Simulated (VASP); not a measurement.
# Fe (R-3m) in VASP: a series of runs, part 2 of 2

VASP 6.6.1. The steps go on from the part before.

## 3. Single point, PBE

This run uses another cell than the first one: it holds 12 atoms, not 3.

Contents of INCAR:

```
SYSTEM = Fe
ALGO     = Fast           ! electronic algorithm
EDIFF    = 1E-6           ! SCF threshold, eV
ENCUT    = 520            ! plane-wave cutoff, eV
GGA      = PE             ! functional
ISIF     = 2              ! what is computed and relaxed
ISMEAR   = 0              ! smearing method
LASPH    = .TRUE.         ! aspherical terms in the spheres
LCHARG   = .FALSE.        ! write CHGCAR
LREAL    = .FALSE.        ! projectors in reciprocal space
LWAVE    = .FALSE.        ! write WAVECAR
NBANDS   = 60             ! bands
NELM     = 100            ! most SCF steps
PREC     = Accurate       ! precision mode
SIGMA    = 0.1            ! smearing width, eV
```

Contents of KPOINTS:

```
k-points
0
G
  6 6 6
  0 0 0
```

Contents of POSCAR:

```
Fe
1.0
    2.9790596807      1.7199609086      5.3293145771
   -2.9790596807      1.7199609086      5.3293145771
    0.0000000000     -3.4399218171      5.3293145771
Fe
12
Direct
    0.0199039340      0.6324899533      0.0199039340
    0.0199039340      0.0199039340      0.6324899533
    0.6324899533      0.0199039340      0.0199039340
    0.9800960660      0.3675100467      0.9800960660
    0.3675100467      0.9800960660      0.9800960660
    0.9800960660      0.9800960660      0.3675100467
    0.2332624672      0.6096224167      0.2332624672
    0.2332624672      0.2332624672      0.6096224167
    0.6096224167      0.2332624672      0.2332624672
    0.7667375328      0.3903775833      0.7667375328
    0.3903775833      0.7667375328      0.7667375328
    0.7667375328      0.7667375328      0.3903775833
```

Potentials or basis: VASP PAW PBE potentials, release 64 (Fe).

Command:

```console
$ cat potpaw_PBE.64/Fe/POTCAR > POTCAR
$ mpirun -np 1 vasp_std > vasp.out
```

OUTCAR:

```text
SYSTEM = Fe
   EDIFF = 1E-6
   ENCUT = 520
   GGA = PE
   ISIF = 2
   ISMEAR = 0
   LASPH = .TRUE.
   LREAL = .FALSE.
   NELM = 100
   PREC = Accurate

 ion  position               nearest neighbor table
   1  0.020  0.632  0.020-   4 1.99   7 2.30  12 2.31  11 2.31   2 2.31   3 2.31
   2  0.020  0.020  0.632-   6 1.99   8 2.30  10 2.31  11 2.31   1 2.31   3 2.31
   3  0.632  0.020  0.020-   5 1.99   9 2.30  12 2.31  10 2.31   2 2.31   1 2.31
   4  0.980  0.368  0.980-   1 1.99  10 2.30   8 2.31   9 2.31   6 2.31   5 2.31
   5  0.368  0.980  0.980-   3 1.99  11 2.30   8 2.31   7 2.31   6 2.31   4 2.31
   6  0.980  0.980  0.368-   2 1.99  12 2.30   9 2.31   7 2.31   5 2.31   4 2.31
   7  0.233  0.610  0.233-   8 2.24   9 2.24  11 2.29  12 2.29   1 2.30   5 2.31   6 2.31
   8  0.233  0.233  0.610-   7 2.24   9 2.24  10 2.29  11 2.29   2 2.30   4 2.31   5 2.31
   9  0.610  0.233  0.233-   8 2.24   7 2.24  10 2.29  12 2.29   3 2.30   4 2.31   6 2.31
  10  0.767  0.390  0.767-  12 2.24  11 2.24   9 2.29   8 2.29   4 2.30   3 2.31   2 2.31
  11  0.390  0.767  0.767-  12 2.24  10 2.24   7 2.29   8 2.29   5 2.30   1 2.31   2 2.31
  12  0.767  0.767  0.390-  10 2.24  11 2.24   7 2.29   9 2.29   6 2.30   3 2.31   1 2.31

  LATTYP: Found a trigonal (rhomboedric) cell.
[... 1726 lines left out ...]

  FORCE on cell =-STRESS in cart. coord.  units (eV):
  Direction    XX          YY          ZZ          XY          YZ          ZX
  --------------------------------------------------------------------------------------
  -------------------------------------------------------------------------------------
  Total       -0.8885412     -0.8885412     -0.9806526     -0.0000000     -0.0000000      0.0000000
  in kB       -8.6889598     -8.6889598     -9.5897075     -0.0000000     -0.0000000      0.0000000
  external PRESSURE =      -8.9892090 kB  Pullay stress =       0.0000000 kB

 VOLUME and BASIS-vectors are now :
 -----------------------------------------------------------------------------
  energy-cutoff  :      520.00
  volume of cell :      163.84
      direct lattice vectors                 reciprocal lattice vectors
     2.979059681  1.719960909  5.329314577     0.167838195  0.096901427  0.062547130
    -2.979059681  1.719960909  5.329314577    -0.167838195  0.096901427  0.062547130
     0.000000000 -3.439921817  5.329314577     0.000000000 -0.193802854  0.062547130

 POSITION                                       TOTAL-FORCE (eV/Angst)
 -----------------------------------------------------------------------------------
     -1.82493      1.05362      3.58289         0.007542     -0.004354     -0.045553
      0.00000     -2.10725      3.58289        -0.000000      0.008708     -0.045553
      1.82493      1.05362      3.58289        -0.007542     -0.004354     -0.045553
      1.82493     -1.05362     12.40506        -0.007542      0.004354      0.045553
     -1.82493     -1.05362     12.40506         0.007542      0.004354      0.045553
      0.00000      2.10725     12.40506        -0.000000     -0.008708      0.045553
     -1.12120      0.64732      5.73513        -0.008037      0.004640     -0.002635
      0.00000     -1.29465      5.73513        -0.000000     -0.009281     -0.002635
      1.12120      0.64732      5.73513         0.008037      0.004640     -0.002635
      1.12120     -0.64732     10.25282         0.008037     -0.004640      0.002635
     -1.12120     -0.64732     10.25282        -0.008037     -0.004640      0.002635
      0.00000      1.29465     10.25282        -0.000000      0.009281      0.002635
 -----------------------------------------------------------------------------------
    total drift:                                0.000000     -0.000000      0.000000

  FREE ENERGIE OF THE ION-ELECTRON SYSTEM (eV)
  ---------------------------------------------------
  free  energy   TOTEN  =       -87.1774422585 eV

  energy  without entropy=      -87.0816294589  energy(sigma->0) =      -87.12953586
```

OSZICAR:

```text
N       E                     dE             d eps       ncg     rms          rms(c)
DAV:   1     0.835540414660E+03    0.83554E+03   -0.40180E+04  3840   0.199E+03
DAV:   2     0.179659146337E+01   -0.83374E+03   -0.80686E+03  3840   0.432E+02
DAV:   3    -0.867364841014E+02   -0.88533E+02   -0.77790E+02  4748   0.172E+02
[... 11 lines left out ...]
RMM:  15    -0.871774172629E+02   -0.56173E-04   -0.11557E-03  5958   0.110E-01    0.121E-02
RMM:  16    -0.871774384854E+02   -0.21223E-04   -0.24533E-04  5912   0.436E-02    0.735E-03
RMM:  17    -0.871774407453E+02   -0.22599E-05   -0.48116E-05  5754   0.219E-02    0.247E-03
RMM:  18    -0.871774416842E+02   -0.93889E-06   -0.11281E-05  4194   0.919E-03    0.110E-03
RMM:  19    -0.871774422585E+02   -0.57428E-06   -0.24410E-06  3075   0.652E-03
   1 F= -.87177442E+02 E0= -.87129536E+02  d E =-.958128E-01
```

stdout:

```text
POSCAR found type information on POSCAR Fe
 POSCAR found :  1 types and      12 ions
 scaLAPACK will be used
 LDA part: xc-table for (Slater+PW92), standard interpolation
 POSCAR, INCAR and KPOINTS ok, starting setup
 FFT: planning ... GRIDC
 FFT: planning ... GRID_SOFT
 FFT: planning ... GRID
 WAVECAR not read
 entering main loop
```

It took 17 min on 1 thread of Intel Xeon 8259CL, shared host; peak memory 0.44 GiB.

What came out:

```
Free energy            : -87.1774 eV
Pressure               : -0.9 GPa
Largest force          : 0.046 eV/Å
Band gap on the k mesh : zero (bands 48 and 49 overlap by 0.29 eV)
```

Forces in eV/Å, atoms in the order of the input:
```
Fe   0.008 -0.004 -0.046
Fe   0.000  0.009 -0.046
Fe  -0.008 -0.004 -0.046
Fe  -0.008  0.004  0.046
Fe   0.008  0.004  0.046
Fe   0.000 -0.009  0.046
Fe  -0.008  0.005 -0.003
Fe   0.000 -0.009 -0.003
Fe   0.008  0.005 -0.003
Fe   0.008 -0.005  0.003
Fe  -0.008 -0.005  0.003
Fe   0.000  0.009  0.003
```

Caveat: the run has no spin polarisation. Spin polarisation is off, so any magnetic state and its effect on volume and gap are missing.
